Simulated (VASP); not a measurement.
# WSe2 in VASP: single point with HSE06

Aim: the single point of WSe2 with HSE06.

All numbers are computed with VASP 6.6.1; they aren't measurements. Logs are shortened: lines on timing, memory, paths and dates and some standing lists are left out, and cuts for length are marked.

### Step 1. The cell of the first run

The cell holds a slab with vacuum, 3 atoms: a = 3.248 Å, b = 3.298 Å, c = 31.238 Å, α = 90.00°, β = 90.00°, γ = 119.50°.

### Step 2. Single point, HSE06 (uniaxial x strain -2.0%)

Input file POSCAR:

```
WSe2
1.0
    3.2481338197      0.0000000000      0.0000000000
   -1.6240669099      2.8703738804      0.0000000000
    0.0000000000      0.0000000000     31.2377754424
W Se
1 2
Direct
    0.3341465025      0.6682930050      0.2881127056
    0.6662600821      0.3325201641      0.3416617457
    0.6662600821      0.3325201641      0.2345636655
```

Input file INCAR.step1:

```
PREC = Accurate
ENCUT = 520
EDIFF = 1E-5
ISMEAR = 0
SIGMA = 0.01
LREAL = F
LASPH = T
NELM = 100
ALGO = Normal
ISIF = 2
LWAVE = T
LDIPOL = T
IDIPOL = 3
DIPOL = 0.5 0.5 0.288
NBANDS = 20
GGA = PE
```

Input file INCAR.step2:

```
PREC = Accurate
ENCUT = 520
EDIFF = 1E-7
ISMEAR = 0
SIGMA = 0.01
LREAL = F
LASPH = T
NELM = 100
ALGO = Normal
ISIF = 2
LWAVE = F
LCHARG = T
LDIPOL = T
IDIPOL = 3
DIPOL = 0.5 0.5 0.288
GGA = PE
LHFCALC = T
HFSCREEN = 0.2079
PRECFOCK = Normal
LELF = T
LVHAR = T
LVACPOTAV = T
NBANDS = 20
ISTART = 1
```

Input file KPOINTS:

```
Automatic mesh
0
Gamma
  6 6 1
```

Potentials or basis: VASP PAW PBE potentials, release 64 (W_sv, Se).

Command:

```sh
$ cat potpaw_PBE.64/W_sv/POTCAR potpaw_PBE.64/Se/POTCAR > POTCAR
$ cp INCAR.step1 INCAR
$ mpirun -np 1 vasp_std > vasp.out
$ cp INCAR.step2 INCAR
$ mpirun -np 1 vasp_std > vasp.out
```

OUTCAR:

```text
PREC = Accurate
   ENCUT = 520
   EDIFF = 1E-7
   ISMEAR = 0
   LREAL = F
   LASPH = T
   NELM = 100
   ISIF = 2
   GGA = PE
   LHFCALC = T
   HFSCREEN = 0.2079
   PRECFOCK = Normal
   ISTART = 1

 ion  position               nearest neighbor table
   1  0.334  0.668  0.288-   2 2.52   3 2.52   2 2.52   3 2.52   2 2.54   3 2.54
   2  0.666  0.333  0.342-   1 2.52   1 2.52   1 2.54
   3  0.666  0.333  0.235-   1 2.52   1 2.52   1 2.54

  LATTYP: Found a base centered orthorhombic cell.
 ALAT       =     3.2481338197
 B/A-ratio  =     1.7673987833
 C/A-ratio  =     9.6171454676

  Lattice vectors:

 A1 = (   1.6240669099,  -2.8703738804,   0.0000000000)
 A2 = (   1.6240669098,   2.8703738804,   0.0000000000)
 A3 = (   0.0000000000,   0.0000000000,  31.2377754424)

Analysis of symmetry for initial positions (statically):
=====================================================================
 Subroutine PRICEL returns:
 Original cell was already a primitive cell.

 Routine SETGRP: Setting up the symmetry group for a
 base centered orthorhombic supercell.

 Subroutine GETGRP returns: Found  4 space group operations
 (whereof  2 operations were pure point group operations)
 out of a pool of  8 trial point group operations.

The static configuration has the point symmetry C_1h.
 The point group associated with its full space group is C_2v.

Analysis of symmetry for dynamics (positions and initial velocities):
=====================================================================
 Subroutine PRICEL returns:
 Original cell was already a primitive cell.

 Routine SETGRP: Setting up the symmetry group for a
 base centered orthorhombic supercell.

 Subroutine GETGRP returns: Found  4 space group operations
 (whereof  2 operations were pure point group operations)
 out of a pool of  8 trial point group operations.

The dynamic configuration has the point symmetry C_1h.
 The point group associated with its full space group is C_2v.

 Subroutine INISYM returns: Found  4 space group operations
 (whereof  2 operations are pure point group operations),
 and found     1 'primitive' translations

----------------------------------------------------------------------------------------

                                     Primitive cell

[... 86 lines left out ...]
   ISIF   =      2    stress and relaxation
   ISYM   =      3    0-nonsym 1-usesym 2-fastsym
   POTIM  = 0.5000    time-step for ionic-motion
   TEBEG  =    0.0;   TEEND  =   0.0 temperature during run
   PSTRESS=    0.0 pullay stress
   NELECT =      26.0000    total number of electrons
   NUPDOWN=      -1.0000    fix difference up-down
   EMIN   =  10.00;   EMAX   =-10.00  energy-range for DOS
   EFERMI =   0.00;   METHOD = LEGACY
   ISMEAR =     0;   SIGMA  =   0.01  broadening in eV -4-tet -1-fermi 0-gaus
   EFERMI_NEDOS =   21; number of points for ismear=-14 and -15
   IALGO  =     38    algorithm
   IMIX   =      1    mixing-type and parameters
     AMIX     =   0.40;   BMIX     =  1.00
     AMIX_MAG =   1.60;   BMIX_MAG =  1.00
  volume/ion in A,a.u.               =      97.08       655.13
  Fermi-wavevector in a.u.,A,eV,Ry     =   0.731670  1.382655  7.283752  0.535341
  Thomas-Fermi vector in A             =   1.823944
   LORBIT       =      0    0 simple, 1 ext, 2 COOP (PROOUT), +10 PAW based schemes
   GGA     = PE    functional components
   LHFCALC =     T    Hartree Fock is set to
   PRECFOCK=normal    Normal, Fast or Accurate (Low or Medium for compatibility)
   ENCUT4O =  -1.0   cutoff for four orbital integrals eV
   NKREDX  =     1    reduce k-point grid by
   NKREDY  =     1    reduce k-point grid by
   NKREDZ  =     1    reduce k-point grid by
   AEXX    =    0.2500 exact exchange contribution
   HFSCREEN=    0.2079 screening length (either q_TF or 0.3 A-1)
   HFSCREENC=   0.2079 screening length for correlation (either q_TF or 0.3 A-1)
   ENCUTFOCK=  -1.0 apply spherical cutoff to Coloumb kernel
   IVDW    =     0    specifies the selected vdW correction
   LEPSILON=     F    determine dielectric tensor
   LRPA    =     F    only Hartree local field effects (RPA)
 non-spin polarized calculation
 Gauss-broadening in eV      SIGMA  =   0.01
  energy-cutoff  :      520.00
  volume of cell :      291.24
 maximum number of plane-waves:      7914
  NGX = 20; NGY = 20; NGZ =192

 number of electron      26.0000000 magnetization

 dipolmoment           0.000000      0.000000     -0.000005 electrons x Angstroem

 Free energy of the ion-electron system (eV)
  ---------------------------------------------------
  ext. energy  EPLUGINS =         0.00000000
  ---------------------------------------------------
  free energy    TOTEN  =       -25.77728878 eV

  energy without entropy =      -25.77728878  energy(sigma->0) =      -25.77728878

 E-fermi :  -3.0675     XC(G=0):  -2.1346

 val. band max:       -3.1574079552   @ k =   0.3333   0.3333   0.0000
 cond. band min:      -1.0294137264   @ k =   0.3333   0.3333   0.0000
 fundamental gap:      2.1279942288
 Fermi energy:        -3.0675103378

 k-point     1 :       0.0000    0.0000    0.0000
  band No.  band energies     occupation
      1     -81.2215      2.00000
      2     -44.0165      2.00000
      3     -43.8606      2.00000
      4     -43.8251      2.00000
      5     -19.5607      2.00000
      6     -18.1271      2.00000
[... 288 lines left out ...]
     19       4.7685      0.00000
     20       4.8187      0.00000

------------------------ aborting loop because EDIFF is reached ----------------------------------------

  FORCE on cell =-STRESS in cart. coord.  units (eV):
  Direction    XX          YY          ZZ          XY          YZ          ZX
  --------------------------------------------------------------------------------------
  -------------------------------------------------------------------------------------
  Total        0.5378699     -0.8054205     -0.7396649      0.0000000      0.0000000      0.0000000
  in kB        2.9589343     -4.4307863     -4.0690506      0.0000000      0.0000000      0.0000000
  external PRESSURE =      -1.8469675 kB  Pullay stress =       0.0000000 kB

 VOLUME and BASIS-vectors are now :
 -----------------------------------------------------------------------------
  energy-cutoff  :      520.00
  volume of cell :      291.24
      direct lattice vectors                 reciprocal lattice vectors
     3.248133820  0.000000000  0.000000000     0.307869089  0.174193335  0.000000000
    -1.624066910  2.870373880  0.000000000     0.000000000  0.348386671  0.000000000
     0.000000000  0.000000000 31.237775442     0.000000000  0.000000000  0.032012523

 POSITION                                       TOTAL-FORCE (eV/Angst)
 -----------------------------------------------------------------------------------
     -0.00000      1.91825      9.00000         0.000000     -0.007471     -0.000000
      1.62407      0.95446     10.67275        -0.000000      0.003736     -0.216868
      1.62407      0.95446      7.32725        -0.000000      0.003736      0.216868
 -----------------------------------------------------------------------------------
    total drift:                               -0.000003      0.000052     -0.000005

  FREE ENERGIE OF THE ION-ELECTRON SYSTEM (eV)
  ---------------------------------------------------
  free  energy   TOTEN  =       -25.7772887765 eV

  energy  without entropy=      -25.7772887765  energy(sigma->0) =      -25.77728878

 vacuum level on the upper side and lower side of the slab         2.305         2.306
```

OSZICAR.step1:

```text
N       E                     dE             d eps       ncg     rms          rms(c)
DAV:   1     0.177023868786E+03    0.17702E+03   -0.12410E+04   640   0.962E+02
DAV:   2    -0.417216834626E+01   -0.18120E+03   -0.17561E+03   696   0.208E+02
DAV:   3    -0.222883804140E+02   -0.18116E+02   -0.18041E+02   756   0.658E+01
[... 11 lines left out ...]
DAV:  15    -0.215920429183E+02   -0.11979E-03   -0.13011E-05   504   0.183E-02    0.567E-03
DAV:  16    -0.215921359920E+02   -0.93074E-04   -0.63732E-06   552   0.887E-03    0.472E-03
DAV:  17    -0.215921591824E+02   -0.23190E-04   -0.36572E-07   420   0.263E-03    0.157E-03
DAV:  18    -0.215921814343E+02   -0.22252E-04   -0.88239E-07   464   0.210E-03    0.866E-04
DAV:  19    -0.215921882707E+02   -0.68363E-05   -0.22883E-07   424   0.158E-03
   1 F= -.21592188E+02 E0= -.21592188E+02  d E =-.117333E-97
```

Wall time 2.1 h (1 thread of Oxide Virtual Turin-like, shared host); peak memory 0.6 GiB.

What came out:

```yaml
Free_energy: -25.7773 eV
Largest_force: 0.217 eV/Å
Band_gap_on_the_k_mesh: 2.13 eV
```

Forces on the atoms (eV/Å):
```
W    0.000 -0.007  0.000
Se   0.000  0.004 -0.217
Se   0.000  0.004  0.217
```

Caveat: the cell differs from its parent crystal (uniaxial x strain -2.0%); the PAW data sets were made with another functional, which shifts forces and pressure a little; spin-orbit coupling is left out, which moves the levels of the heavy elements.
